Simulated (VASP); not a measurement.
# AlCo in VASP: notebook, part 2 of 3

VASP 6.6.1. The steps go on from the part before.

### 3 Single point, PBE (strain -0.050 along x and y, +0.000 along z)

The input, INCAR:

```
SYSTEM = AlCo
PREC = Accurate
ENCUT = 520
EDIFF = 1E-6
ISMEAR = 0
SIGMA = 0.15
LREAL = .False.
LASPH = .True.
NELM = 60
ALGO = Fast
ISIF = 2
LWAVE = .False.
LCHARG = .False.
GGA = PE
NBANDS = 13
```

The input, KPOINTS:

```
Automatic mesh
0
Gamma
  22 22 22
  0 0 0
```

The input, POSCAR:

```
AlCo
1.0
    2.7093072762      0.0000000000      0.0000000000
    0.0000000000      2.7093072762      0.0000000000
    0.0000000000      0.0000000000      2.8519023960
Al Co
1 1
Direct
    0.0000000000      0.0000000000      0.0000000000
    0.5000000000      0.5000000000      0.5000000000
```

Potentials or basis: VASP PAW PBE potentials, release 64 (Al, Co).

Command:

```console
> cat potpaw_PBE.64/Al/POTCAR potpaw_PBE.64/Co/POTCAR > POTCAR
> mpirun -np 1 vasp_std > vasp.out
```

OUTCAR:

```text
SYSTEM = AlCo
   PREC = Accurate
   ENCUT = 520
   EDIFF = 1E-6
   ISMEAR = 0
   LREAL = .False.
   LASPH = .True.
   NELM = 60
   ISIF = 2
   GGA = PE

 ion  position               nearest neighbor table
   1  0.000  0.000  0.000-   2 2.39   2 2.39   2 2.39   2 2.39   2 2.39   2 2.39   2 2.39   2 2.39

   2  0.500  0.500  0.500-   1 2.39   1 2.39   1 2.39   1 2.39   1 2.39   1 2.39   1 2.39   1 2.39

  LATTYP: Found a simple tetragonal cell.
 ALAT       =     2.7093072762
 C/A-ratio  =     1.0526315789

  Lattice vectors:

[... 573 lines left out ...]

  FORCE on cell =-STRESS in cart. coord.  units (eV):
  Direction    XX          YY          ZZ          XY          YZ          ZX
  --------------------------------------------------------------------------------------
  -------------------------------------------------------------------------------------
  Total        3.3837182      3.3837182      2.2005490      0.0000000     -0.0000000      0.0000000
  in kB      258.9724633    258.9724633    168.4187538      0.0000000     -0.0000000      0.0000000
  external PRESSURE =     228.7878935 kB  Pullay stress =       0.0000000 kB

 VOLUME and BASIS-vectors are now :
 -----------------------------------------------------------------------------
  energy-cutoff  :      520.00
  volume of cell :       20.93
      direct lattice vectors                 reciprocal lattice vectors
     2.709307276  0.000000000  0.000000000     0.369098038  0.000000000  0.000000000
     0.000000000  2.709307276  0.000000000     0.000000000  0.369098038  0.000000000
     0.000000000  0.000000000  2.851902396     0.000000000  0.000000000  0.350643136

 POSITION                                       TOTAL-FORCE (eV/Angst)
 -----------------------------------------------------------------------------------
      0.00000      0.00000      0.00000         0.000000      0.000000      0.000000
      1.35465      1.35465      1.42595         0.000000      0.000000      0.000000
 -----------------------------------------------------------------------------------
    total drift:                               -0.000000      0.000000      0.000000

  FREE ENERGIE OF THE ION-ELECTRON SYSTEM (eV)
  ---------------------------------------------------
  free  energy   TOTEN  =       -11.8242981102 eV

  energy  without entropy=      -11.8146894090  energy(sigma->0) =      -11.81949376
```

OSZICAR:

```text
N       E                     dE             d eps       ncg     rms          rms(c)
DAV:   1     0.377624766438E+02    0.37762E+02   -0.53123E+03 24754   0.100E+03
DAV:   2    -0.118432116462E+02   -0.49606E+02   -0.45294E+02 25566   0.177E+02
DAV:   3    -0.134986713862E+02   -0.16555E+01   -0.16437E+01 29550   0.371E+01
DAV:   4    -0.135231351947E+02   -0.24464E-01   -0.24457E-01 28777   0.411E+00
DAV:   5    -0.135239406296E+02   -0.80543E-03   -0.80542E-03 30441   0.803E-01    0.134E+01
RMM:   6    -0.154574075429E+02   -0.19335E+01   -0.13640E+01 28991   0.476E+01    0.160E+01
RMM:   7    -0.118637920057E+02    0.35936E+01   -0.40167E+00 26456   0.252E+01    0.281E+00
RMM:   8    -0.118346018086E+02    0.29190E-01   -0.22901E-02 28025   0.126E+00    0.940E-01
RMM:   9    -0.118365963119E+02   -0.19945E-02   -0.31762E-02 28904   0.168E+00    0.975E-01
RMM:  10    -0.118241672812E+02    0.12429E-01   -0.13285E-02 29113   0.156E+00    0.156E-01
RMM:  11    -0.118243468214E+02   -0.17954E-03   -0.91897E-04 33188   0.218E-01    0.104E-01
RMM:  12    -0.118242923051E+02    0.54516E-04   -0.22084E-04 35110   0.132E-01    0.336E-02
RMM:  13    -0.118243020620E+02   -0.97569E-05   -0.59657E-05 33670   0.519E-02    0.357E-02
RMM:  14    -0.118242976115E+02    0.44505E-05   -0.11105E-05 32719   0.309E-02    0.902E-03
RMM:  15    -0.118242981102E+02   -0.49871E-06   -0.41074E-06 26128   0.128E-02
   1 F= -.11824298E+02 E0= -.11819494E+02  d E =-.960870E-02
```

stdout:

```text
POSCAR found type information on POSCAR AlCo
 POSCAR found :  2 types and       2 ions
 scaLAPACK will be used
 LDA part: xc-table for (Slater+PW92), standard interpolation
 POSCAR, INCAR and KPOINTS ok, starting setup
 FFT: planning ... GRIDC
 FFT: planning ... GRID_SOFT
 FFT: planning ... GRID
 WAVECAR not read
 entering main loop
WARNING in EDDRMM: call to ZHEGV failed, returncode =   6  3     12
WARNING in EDDRMM: call to ZHEGV failed, returncode =   6  3     13
WARNING in EDDRMM: call to ZHEGV failed, returncode =   6  3     10
```

Wall time 1.9 min (1 thread of AMD EPYC 9R45 (Zen 5), shared host); peak memory 0.33 GiB.

Results:

| Property | Result |
| --- | --- |
| Free energy | -11.8243 eV |
| Pressure | 22.9 GPa |
| Band gap on the k mesh | zero (bands 6 and 7 overlap by 2.65 eV) |

Stress tensor (GPa, compression positive):
```
25.90  0.00  0.00
 0.00 25.90  0.00
 0.00  0.00 16.84
```

Caveat: the cell differs from its parent crystal (strain -0.050 along x and y, +0.000 along z); the cell stands under pressure; the run has no spin polarisation. Spin polarisation is off, so any magnetic state and its effect on volume and gap are missing.

### 4 Single point, PBE (strain +0.000 along x and y, -0.050 along z)

The input, INCAR:

```
SYSTEM = AlCo
PREC     = Accurate       ! precision mode
ENCUT    = 520            ! plane-wave cutoff, eV
EDIFF    = 1E-7           ! SCF threshold, eV
ISMEAR   = 0              ! smearing method
SIGMA    = 0.15           ! smearing width, eV
LREAL    = .False.        ! projectors in reciprocal space
LASPH    = .True.         ! aspherical terms in the spheres
NELM     = 60             ! most SCF steps
ALGO     = Fast           ! electronic algorithm
ISIF     = 2              ! what is computed and relaxed
LWAVE    = .False.        ! write WAVECAR
LCHARG   = .True.         ! write CHGCAR
GGA      = PE             ! functional
LELF     = .True.         ! ELF
LVHAR    = .True.       
NBANDS   = 13             ! bands
```

The input, KPOINTS:

```
regular mesh
0
Gamma
  22 22 22
  0 0 0
```

The input, POSCAR:

```
AlCo
1.0
    2.8519023960      0.0000000000      0.0000000000
    0.0000000000      2.8519023960      0.0000000000
    0.0000000000      0.0000000000      2.7093072762
Al Co
1 1
Direct
    0.0000000000      0.0000000000      0.0000000000
    0.5000000000      0.5000000000      0.5000000000
```

Potentials or basis: VASP PAW PBE potentials, release 64 (Al, Co).

Command:

```console
> cat potpaw_PBE.64/Al/POTCAR potpaw_PBE.64/Co/POTCAR > POTCAR
> mpirun -np 1 vasp_std > vasp.out
```

OUTCAR:

```text
SYSTEM = AlCo
   PREC = Accurate
   ENCUT = 520
   EDIFF = 1E-7
   ISMEAR = 0
   LREAL = .False.
   LASPH = .True.
   NELM = 60
   ISIF = 2
   GGA = PE

 ion  position               nearest neighbor table
   1  0.000  0.000  0.000-   2 2.43   2 2.43   2 2.43   2 2.43   2 2.43   2 2.43   2 2.43   2 2.43

   2  0.500  0.500  0.500-   1 2.43   1 2.43   1 2.43   1 2.43   1 2.43   1 2.43   1 2.43   1 2.43

  LATTYP: Found a simple tetragonal cell.
 ALAT       =     2.8519023960
 C/A-ratio  =     0.9500000000

  Lattice vectors:

[... 574 lines left out ...]

  FORCE on cell =-STRESS in cart. coord.  units (eV):
  Direction    XX          YY          ZZ          XY          YZ          ZX
  --------------------------------------------------------------------------------------
  -------------------------------------------------------------------------------------
  Total        0.8836622      0.8836622      2.5076456      0.0000000      0.0000000      0.0000000
  in kB       64.2494328     64.2494328    182.3262372      0.0000000      0.0000000      0.0000000
  external PRESSURE =     103.6083676 kB  Pullay stress =       0.0000000 kB

 VOLUME and BASIS-vectors are now :
 -----------------------------------------------------------------------------
  energy-cutoff  :      520.00
  volume of cell :       22.04
      direct lattice vectors                 reciprocal lattice vectors
     2.851902396  0.000000000  0.000000000     0.350643136  0.000000000  0.000000000
     0.000000000  2.851902396  0.000000000     0.000000000  0.350643136  0.000000000
     0.000000000  0.000000000  2.709307276     0.000000000  0.000000000  0.369098038

 POSITION                                       TOTAL-FORCE (eV/Angst)
 -----------------------------------------------------------------------------------
      0.00000      0.00000      0.00000         0.000000      0.000000      0.000000
      1.42595      1.42595      1.35465         0.000000      0.000000      0.000000
 -----------------------------------------------------------------------------------
    total drift:                                0.000000     -0.000000     -0.000000

  FREE ENERGIE OF THE ION-ELECTRON SYSTEM (eV)
  ---------------------------------------------------
  free  energy   TOTEN  =       -11.9313831537 eV

  energy  without entropy=      -11.9206842636  energy(sigma->0) =      -11.92603371
```

OSZICAR:

```text
N       E                     dE             d eps       ncg     rms          rms(c)
DAV:   1     0.371971566897E+02    0.37197E+02   -0.52762E+03 24706   0.987E+02
DAV:   2    -0.119728481269E+02   -0.49170E+02   -0.44779E+02 25456   0.174E+02
DAV:   3    -0.135934357519E+02   -0.16206E+01   -0.16085E+01 29695   0.365E+01
DAV:   4    -0.136176483103E+02   -0.24213E-01   -0.24206E-01 28664   0.406E+00
DAV:   5    -0.136184527410E+02   -0.80443E-03   -0.80441E-03 30390   0.801E-01    0.129E+01
RMM:   6    -0.159897043336E+02   -0.23713E+01   -0.14877E+01 28906   0.497E+01    0.173E+01
RMM:   7    -0.119627135985E+02    0.40270E+01   -0.44405E+00 26246   0.263E+01    0.267E+00
RMM:   8    -0.119416570028E+02    0.21057E-01   -0.28288E-02 27447   0.134E+00    0.995E-01
RMM:   9    -0.119467343243E+02   -0.50773E-02   -0.36417E-02 28995   0.173E+00    0.108E+00
RMM:  10    -0.119313019501E+02    0.15432E-01   -0.15364E-02 28766   0.167E+00    0.137E-01
RMM:  11    -0.119314637093E+02   -0.16176E-03   -0.84859E-04 32331   0.207E-01    0.109E-01
RMM:  12    -0.119313756542E+02    0.88055E-04   -0.25506E-04 34652   0.141E-01    0.239E-02
RMM:  13    -0.119313853301E+02   -0.96760E-05   -0.64071E-05 33311   0.541E-02    0.255E-02
RMM:  14    -0.119313823645E+02    0.29656E-05   -0.10688E-05 34136   0.314E-02    0.284E-03
RMM:  15    -0.119313831918E+02   -0.82725E-06   -0.46946E-06 35756   0.149E-02    0.781E-03
RMM:  16    -0.119313831537E+02    0.38063E-07   -0.52801E-07 30016   0.456E-03
   1 F= -.11931383E+02 E0= -.11926034E+02  d E =-.106989E-01
```

It took 2.4 min on 1 thread of AMD EPYC 9R45 (Zen 5), shared host; peak memory 0.35 GiB.

What came out:

- Free energy: -11.9314 eV
- Pressure: 10.4 GPa
- Band gap on the k mesh: zero (bands 6 and 7 overlap by 2.70 eV)

Levels at points of the mesh, in eV from the Fermi level:
```tsv
k point	band 4	band 5	band 6	band 7	band 8	band 9
(0.00, 0.00, 0.00)	-0.99	-0.77	-0.77	5.63	5.63	7.61
(0.50, 0.00, 0.00)	-1.93	-1.52	-0.66	0.09	8.44	10.30
(0.50, 0.50, 0.00)	-2.98	-1.36	-1.36	-0.32	2.29	3.46
(0.00, 0.00, 0.50)	-1.89	-1.89	-0.83	0.60	8.53	10.46
(0.50, 0.00, 0.50)	-2.43	-1.69	-1.64	-0.16	2.83	3.96
(0.50, 0.50, 0.50)	-0.26	-0.05	2.38	2.38	2.59	4.64
```

Caveat: the cell differs from its parent crystal (strain +0.000 along x and y, -0.050 along z); the cell stands under pressure; the run has no spin polarisation.

### 5 Single point, PBE (strain +0.000 along x and y, +0.050 along z)

The input, INCAR:

```
SYSTEM = AlCo
PREC = Accurate
ENCUT = 520
EDIFF = 1E-7
ISMEAR = 0
SIGMA = 0.15
LREAL = .False.
LASPH = .True.
NELM = 60
ALGO = Fast
ISIF = 2
LWAVE = .False.
LCHARG = .True.
GGA = PE
LELF = .True.
LVHAR = .True.
NBANDS = 13
```

KPOINTS is that of step 4.

POSCAR, as its differences from that of step 4:

```diff
@@ -4,3 +4,3 @@
     0.0000000000      2.8519023960      0.0000000000
-    0.0000000000      0.0000000000      2.7093072762
+    0.0000000000      0.0000000000      2.9944975158
 Al Co
```

Command:

```console
> cat potpaw_PBE.64/Al/POTCAR potpaw_PBE.64/Co/POTCAR > POTCAR
> mpirun -np 1 vasp_std > vasp.out
```

Run time: 2.8 min. Hardware: 1 thread of AMD EPYC 9R45 (Zen 5), shared host; peak memory 0.38 GiB.

It converged, with:

- Free energy: -11.9502 eV
- Pressure: -7.7 GPa
- Band gap on the k mesh: zero (bands 6 and 7 overlap by 2.58 eV)

Stress tensor (GPa, compression positive):
```
 -6.00   0.00   0.00
  0.00  -6.00   0.00
  0.00   0.00 -10.96
```

Levels at points of the mesh, in eV from the Fermi level:
```tsv
k point	band 2	band 3	band 4	band 5	band 6	band 7	band 8	band 9	band 10	band 11
(0.00, 0.00, 0.00)	-2.70	-2.63	-0.75	-0.75	-0.60	4.69	6.37	6.37	8.33	8.77
(0.50, 0.00, 0.00)	-6.24	-2.09	-1.73	-1.41	-0.63	0.37	8.34	9.43	10.47	10.99
(0.50, 0.50, 0.00)	-2.71	-2.28	-2.28	-1.47	-1.47	-0.05	2.65	3.51	11.51	14.68
(0.00, 0.00, 0.50)	-6.40	-2.17	-1.42	-1.42	-0.52	-0.03	8.41	10.84	10.84	11.31
(0.50, 0.00, 0.50)	-2.81	-2.73	-2.45	-1.25	-1.21	-0.21	2.24	3.10	12.66	15.58
(0.50, 0.50, 0.50)	-3.63	-3.61	-0.19	-0.03	2.38	2.53	2.53	3.73	4.95	4.95
```

Caveat: the cell differs from its parent crystal (strain +0.000 along x and y, +0.050 along z); the cell stands under tension; the run has no spin polarisation.

(Part 2 of 3 ends here.)
